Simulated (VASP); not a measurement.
# Y2F (P-6m2) in VASP: single point with PBE

Aim: the single point of Y2F with PBE.

Program: VASP 6.6.1. These are calculated values, not measurements. Logs are shortened: lines on timing, memory, paths and dates and some standing lists are left out, and cuts for length are marked.

### Step 1. The cell of the first run

It takes space group P-6m2 (No. 187, hexagonal). The conventional cell has a = 3.349 Å, b = 3.349 Å, c = 7.076 Å, α = 90.00°, β = 90.00°, γ = 120.00°. Y (site symmetry 3m) has 3 F at 2.70 Å and 7 Y at 3.30 to 3.35 Å within 3.6 Å. Within 3.6 Å of F (site symmetry -6m2) lie 6 Y at 2.70 Å and 6 F at 3.35 Å.

The cell was generated, and may not be a known phase.

### Step 2. Single point, PBE

INCAR reads:

```
SYSTEM = Y2F
  PREC = Accurate
  ENCUT = 600
  EDIFF = 1E-6
  ISMEAR = 0
  SIGMA = 0.2
  LREAL = .FALSE.
  LASPH = .TRUE.
  NELM = 120
  ALGO = Normal
  ISIF = 2
  LWAVE = .FALSE.
  LCHARG = .FALSE.
  GGA = PE
  NBANDS = 22
  GGA_COMPAT = .FALSE.
```

KPOINTS reads:

```
Automatic mesh
0
G
  6 6 3
  0 0 0
```

POSCAR reads:

```
Y2F
1.0
    3.3486129996     -0.0000000028      0.0000000000
   -1.6743064974      2.8999839265      0.0000000000
    0.0000000000      0.0000000000      7.0759408909
Y F
2 1
Direct
    0.3333333333      0.6666666667      0.7670361877
    0.3333333333      0.6666666667      0.2329638123
    0.6666666667      0.3333333333      0.5000000000
```

Potentials or basis: VASP PAW PBE potentials, release 64 (Y_sv, F).

Command:

```console
cat potpaw_PBE.64/Y_sv/POTCAR potpaw_PBE.64/F/POTCAR > POTCAR
mpirun -np 1 vasp_std > vasp.out
```

OUTCAR:

```text
SYSTEM = Y2F
   PREC = Accurate
   ENCUT = 600
   EDIFF = 1E-6
   ISMEAR = 0
   LREAL = .FALSE.
   LASPH = .TRUE.
   NELM = 120
   ISIF = 2
   GGA = PE

 ion  position               nearest neighbor table
   1  0.333  0.667  0.767-   3 2.70   3 2.70   3 2.70   2 3.30   2 3.78
   2  0.333  0.667  0.233-   3 2.70   3 2.70   3 2.70   1 3.30   1 3.78
   3  0.667  0.333  0.500-   1 2.70   2 2.70   1 2.70   2 2.70   1 2.70   2 2.70

  LATTYP: Found a hexagonal cell.
 ALAT       =     3.3486129996
 C/A-ratio  =     2.1130960466

  Lattice vectors:

 A1 = (   3.3486129996,  -0.0000000028,   0.0000000000)
 A2 = (  -1.6743064974,   2.8999839265,   0.0000000000)
 A3 = (   0.0000000000,   0.0000000000,   7.0759408909)

Analysis of symmetry for initial positions (statically):
=====================================================================
 Subroutine PRICEL returns:
 Original cell was already a primitive cell.

 Routine SETGRP: Setting up the symmetry group for a
 hexagonal supercell.

 Subroutine GETGRP returns: Found 12 space group operations
 (whereof 12 operations were pure point group operations)
 out of a pool of 24 trial point group operations.

The static configuration has the point symmetry D_3h.

Analysis of symmetry for dynamics (positions and initial velocities):
=====================================================================
 Subroutine PRICEL returns:
 Original cell was already a primitive cell.

 Routine SETGRP: Setting up the symmetry group for a
 hexagonal supercell.

 Subroutine GETGRP returns: Found 12 space group operations
 (whereof 12 operations were pure point group operations)
 out of a pool of 24 trial point group operations.

The dynamic configuration has the point symmetry D_3h.

 Subroutine INISYM returns: Found 12 space group operations
 (whereof 12 operations are pure point group operations),
 and found     1 'primitive' translations

----------------------------------------------------------------------------------------

                                     Primitive cell

  volume of cell :      68.7139

  direct lattice vectors                    reciprocal lattice vectors
     3.348613000 -0.000000003  0.000000000     0.298631105  0.172414749  0.000000000
    -1.674306497  2.899983927  0.000000000     0.000000000  0.344829498  0.000000000
     0.000000000  0.000000000  7.075940891     0.000000000  0.000000000  0.141323962

  length of vectors
     3.348613000  3.348613000  7.075940891     0.344829498  0.344829498  0.141323962

  position of ions in fractional coordinates (direct lattice)
     0.333333333  0.666666667  0.767036188
     0.333333333  0.666666667  0.232963812
     0.666666667  0.333333333  0.500000000

  ion indices of the primitive-cell ions
   primitive index   ion index
                 1           1
                 2           2
                 3           3

----------------------------------------------------------------------------------------

 KPOINTS: Automatic mesh

Automatic generation of k-mesh.
 Grid dimensions read from file:
 generate k-points for:    6    6    3

 Generating k-lattice:

  Cartesian coordinates                     Fractional coordinates (reciprocal lattice)
     0.049771851  0.028735791  0.000000000     0.166666667  0.000000000  0.000000000
     0.000000000  0.057471583  0.000000000     0.000000000  0.166666667  0.000000000
     0.000000000  0.000000000  0.047107987     0.000000000  0.000000000  0.333333333

  Length of vectors
     0.057471583  0.057471583  0.047107987

  Shift w.r.t. Gamma in fractional coordinates (k-lattice)
     0.000000000  0.000000000  0.000000000

 Subroutine IBZKPT returns following result:
 ===========================================

 Found     14 irreducible k-points:

 Following reciprocal coordinates:
            Coordinates               Weight
  0.000000  0.000000  0.000000      1.000000
  0.166667  0.000000  0.000000      6.000000
  0.333333  0.000000  0.000000      6.000000
  0.500000  0.000000  0.000000      3.000000
  0.166667  0.166667  0.000000      6.000000
  0.333333  0.166667  0.000000     12.000000
  0.333333  0.333333  0.000000      2.000000
  0.000000  0.000000  0.333333      2.000000
  0.166667  0.000000  0.333333     12.000000
  0.333333  0.000000  0.333333     12.000000
  0.500000  0.000000  0.333333      6.000000
  0.166667  0.166667  0.333333     12.000000
  0.333333  0.166667  0.333333     24.000000
  0.333333  0.333333  0.333333      4.000000
   k-points           NKPTS =     14   k-points in BZ     NKDIM =     14   number of bands    NBANDS=     22
   number of dos      NEDOS =    301   number of ions     NIONS =      3
   total plane-waves  NPLWV =  47040
   dimension x,y,z NGX =    28 NGY =   28 NGZ =   60
   dimension x,y,z NGXF=    56 NGYF=   56 NGZF=  120
   ions per type =               2   1
   NGX,Y,Z   is equivalent  to a cutoff of  13.90, 13.90, 14.10 a.u.
   NGXF,Y,Z  is equivalent  to a cutoff of  27.80, 27.80, 28.19 a.u.
 SYSTEM =  Y2F
   PREC   = accura    normal or accurate (medium, high low for compatibility)
   ISTART =      0    job   : 0-new  1-cont  2-samecut
   ICHARG =      2    charge: 1-file 2-atom 10-const
   ISPIN  =      1    spin polarized calculation?
   LNONCOLLINEAR =      F non collinear calculations
   LSORBIT =      F    spin-orbit coupling
   LASPH  =      T    aspherical Exc in radial PAW
   ENCUT  =  600.0 eV  44.10 Ry    6.64 a.u.   6.69  6.69 14.13*2*pi/ulx,y,z
   NELM   =    120;   NELMIN=  2; NELMDL= -5     # of ELM steps
   EDIFF  = 0.1E-05   stopping-criterion for ELM
   LREAL  =      F    real-space projection
   EDIFFG = 0.1E-04   stopping-criterion for IOM
   NSW    =      0    number of steps for IOM
   IBRION =     -1    ionic relax: 0-MD 1-quasi-New 2-CG
   NFREE  =      0    steps in history (QN), initial steepest desc. (CG)
   ISIF   =      2    stress and relaxation
   ISYM   =      2    0-nonsym 1-usesym 2-fastsym
   POTIM  = 0.5000    time-step for ionic-motion
   TEBEG  =    0.0;   TEEND  =   0.0 temperature during run
   PSTRESS=    0.0 pullay stress
   NELECT =      29.0000    total number of electrons
   NUPDOWN=      -1.0000    fix difference up-down
   EMIN   =  10.00;   EMAX   =-10.00  energy-range for DOS
   EFERMI =   0.00;   METHOD = LEGACY
   ISMEAR =     0;   SIGMA  =   0.20  broadening in eV -4-tet -1-fermi 0-gaus
   EFERMI_NEDOS =   21; number of points for ismear=-14 and -15
   IALGO  =     38    algorithm
   IMIX   =      4    mixing-type and parameters
     AMIX     =   0.40;   BMIX     =  1.00
     AMIX_MAG =   1.60;   BMIX_MAG =  1.00
  volume/ion in A,a.u.               =      22.90       154.57
  Fermi-wavevector in a.u.,A,eV,Ry     =   1.227984  2.320553 20.516821  1.507944
  Thomas-Fermi vector in A             =   2.362926
   LORBIT       =      0    0 simple, 1 ext, 2 COOP (PROOUT), +10 PAW based schemes
   GGA     = PE    functional components
   LHFCALC =     F    Hartree Fock is set to
   AEXX    =    0.0000 exact exchange contribution
   IVDW    =     0    specifies the selected vdW correction
   LEPSILON=     F    determine dielectric tensor
   LRPA    =     F    only Hartree local field effects (RPA)
 non-spin polarized calculation
 Gauss-broadening in eV      SIGMA  =   0.20
  energy-cutoff  :      600.00
  volume of cell :       68.71
 maximum number of plane-waves:      2321
 NGX is ok and might be reduce to    28

 number of electron      29.0000005 magnetization

 Free energy of the ion-electron system (eV)
  ---------------------------------------------------
  ext. energy  EPLUGINS =         0.00000000
  ---------------------------------------------------
  free energy    TOTEN  =       -18.34188223 eV

  energy without entropy =      -18.26875837  energy(sigma->0) =      -18.30532030

 E-fermi :   3.8885     XC(G=0):  -9.7646

 val. band max:        3.8371693663   @ k =   0.3333   0.1667   0.3333
 cond. band min:       3.8976860999   @ k =   0.1667   0.1667   0.0000
 fundamental gap:      0.0605167336
 Fermi energy:         3.8884717078

 k-point     1 :       0.0000    0.0000    0.0000
  band No.  band energies     occupation
      1     -39.1133      2.00000
      2     -39.0764      2.00000
      3     -22.0693      2.00000
      4     -19.2314      2.00000
      5     -19.0624      2.00000
      6     -18.6401      2.00000
[... 14 lines left out ...]
     21       7.5774      0.00000
     22       7.5774      0.00000

 k-point     2 :       0.1667    0.0000    0.0000
  band No.  band energies     occupation
      1     -39.0885      2.00000
      2     -39.0523      2.00000
      3     -22.0280      2.00000
      4     -19.2606      2.00000
      5     -19.0345      2.00000
      6     -18.8122      2.00000
[... 14 lines left out ...]
     21       7.4830      0.00000
     22       7.9960      0.00000

 k-point     3 :       0.3333    0.0000    0.0000
  band No.  band energies     occupation
      1     -39.0382      2.00000
      2     -39.0037      2.00000
      3     -21.9492      2.00000
      4     -19.3300      2.00000
      5     -19.2054      2.00000
      6     -19.1228      2.00000
[... 14 lines left out ...]
     21       8.2007      0.00000
     22       8.4566      0.00000
[... 226 lines left out ...]
 k-point    13 :       0.3333    0.1667    0.3333
  band No.  band energies     occupation
      1     -39.0086      2.00000
      2     -38.9835      2.00000
      3     -21.9073      2.00000
      4     -19.3286      2.00000
      5     -19.2739      2.00000
      6     -19.2069      2.00000
[... 14 lines left out ...]
     21       7.6404      0.00000
     22       7.7624      0.00000

 k-point    14 :       0.3333    0.3333    0.3333
  band No.  band energies     occupation
      1     -38.9960      2.00000
      2     -38.9711      2.00000
      3     -21.8855      2.00000
      4     -19.2508      2.00000
      5     -19.1953      2.00000
      6     -19.1938      2.00000
[... 14 lines left out ...]
     21       7.1881      0.00000
     22       7.6344      0.00000

------------------------ aborting loop because EDIFF is reached ----------------------------------------

  FORCE on cell =-STRESS in cart. coord.  units (eV):
  Direction    XX          YY          ZZ          XY          YZ          ZX
  --------------------------------------------------------------------------------------
  -------------------------------------------------------------------------------------
  Total       -0.0708462     -0.0708462      0.0672771      0.0000000      0.0000000      0.0000000
  in kB       -1.6518944     -1.6518944      1.5686751      0.0000000      0.0000000      0.0000000
  external PRESSURE =      -0.5783713 kB  Pullay stress =       0.0000000 kB

 VOLUME and BASIS-vectors are now :
 -----------------------------------------------------------------------------
  energy-cutoff  :      600.00
  volume of cell :       68.71
      direct lattice vectors                 reciprocal lattice vectors
     3.348613000 -0.000000003  0.000000000     0.298631105  0.172414749  0.000000000
    -1.674306497  2.899983927  0.000000000     0.000000000  0.344829498  0.000000000
     0.000000000  0.000000000  7.075940891     0.000000000  0.000000000  0.141323962

 POSITION                                       TOTAL-FORCE (eV/Angst)
 -----------------------------------------------------------------------------------
      0.00000      1.93332      5.42750         0.000000     -0.000000     -0.002328
      0.00000      1.93332      1.64844         0.000000      0.000000      0.002328
      1.67431      0.96666      3.53797        -0.000000     -0.000000      0.000000
 -----------------------------------------------------------------------------------
    total drift:                                0.000001     -0.000000      0.000000

  FREE ENERGIE OF THE ION-ELECTRON SYSTEM (eV)
  ---------------------------------------------------
  free  energy   TOTEN  =       -18.3418822309 eV

  energy  without entropy=      -18.2687583708  energy(sigma->0) =      -18.30532030
```

It took 44 s on 1 thread of Intel Xeon 8481C, shared host; peak memory 0.22 GiB.

Results:

```yaml
Free_energy: -18.3419 eV
Pressure: -0.1 GPa
Band_gap_on_the_k_mesh: zero (an odd number of electrons rules out a gap without spin polarisation)
```

Forces in eV/Å, atoms in the order of the input:
```
Y    0.000  0.000 -0.002
Y    0.000  0.000  0.002
F    0.000  0.000  0.000
```

Stress tensor (GPa, compression positive):
```
-0.17  0.00  0.00
 0.00 -0.17  0.00
 0.00  0.00  0.16
```

Caveat: the k points lie up to 0.36 Å⁻¹ apart, too coarse for converged energies and pressures of a metal.

The gap in the log of VASP goes by the Fermi energy; the results here count the filled bands.